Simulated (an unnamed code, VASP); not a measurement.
# One calculation of MgAu, two programs

INCAR

```
ALGO = Normal
DIPOL = 0.5 0.5 0.500
EDIFF = 1E-6
ENCUT = 520
GGA = CA
IDIPOL = 3
ISIF = 2
ISMEAR = -1
LASPH = T
LCHARG = F
LDIPOL = T
LREAL = F
LWAVE = F
NBANDS = 28
NELM = 80
PREC = Accurate
SIGMA = 0.01
```

File KPOINTS:

```
k-points
0
Gamma
  5 5 1
```

The input POSCAR:

```
MgAu
1.0
    3.2590000000      0.0000000000      0.0000000000
    0.0000000000      3.2590000000      0.0000000000
    0.0000000000      0.0000000000     20.1475000000
Mg Au
3 3
Direct
    0.5000000000      0.5000000000      0.3786822186
    0.5000000000      0.5000000000      0.5404392605
    0.5000000000      0.5000000000      0.7021963023
    0.0000000000      0.0000000000      0.2978036977
    0.0000000000      0.0000000000      0.4595607395
    0.0000000000      0.0000000000      0.6213177814
```

Input for the unnamed code:

```yaml
crystal:
  lattice:
    - [3.259, 0.0, 0.0]
    - [0.0, 3.259, 0.0]
    - [0.0, 0.0, 20.1475]
  atoms:
    - { symbol: Mg, position: [0.5, 0.5, 0.3786822186375481] }
    - { symbol: Au, position: [0.0, 0.0, 0.29780369772924686] }
    - { symbol: Mg, position: [0.5, 0.5, 0.5404392604541507] }
    - { symbol: Au, position: [0.0, 0.0, 0.45956073954584936] }
    - { symbol: Mg, position: [0.5, 0.5, 0.7021963022707532] }
    - { symbol: Au, position: [0.0, 0.0, 0.621317781362452] }
basis:
  ecutwfc: 544.22772491976
kpoints:
  mp_grid:
    grid: [5, 5, 1]
hamiltonian:
  xc: lda
efield:
  axis: 3
  dipole_correction: true
scf:
  max_iter: 150
  occupations:
    method: fermi_dirac
    width: 0.01
output:
  write_potential: true
  forces: true
```

Alike in both runs: task single point; functional LDA; k mesh 5 × 5 × 1; occupations fermi-dirac, width 0.01 eV; no spin polarisation.

```csv
,VASP,unnamed code
version,VASP 6.6.1,unnamed code
potentials or method,"VASP PAW LDA potentials, release 64 (Mg, Au), cutoff 520 eV","plane waves, PAW"
valence electrons in the cell,39,87
```

```tsv
	VASP	unnamed code	unnamed code less VASP
gap on the k mesh at the Fermi level (eV)	none	none	-
rms of the force components (eV/Å)	0.306	0.305	-0.0009
```

LDA's correlation is that of Perdew and Zunger in VASP and of Perdew and Wang (1992) in the unnamed code. A gap of «none» marks a metal or a gap that the smearing closes. VASP's potentials hold 39 valence electrons a cell and the unnamed code's 87, so a difference there can come from the potentials and not from the codes. The unnamed code's warnings: vacuum density over bound, xc potential rough in thin density.

The k mesh is coarse, so the values compare programs but aren't converged. Spin-orbit coupling is off throughout.
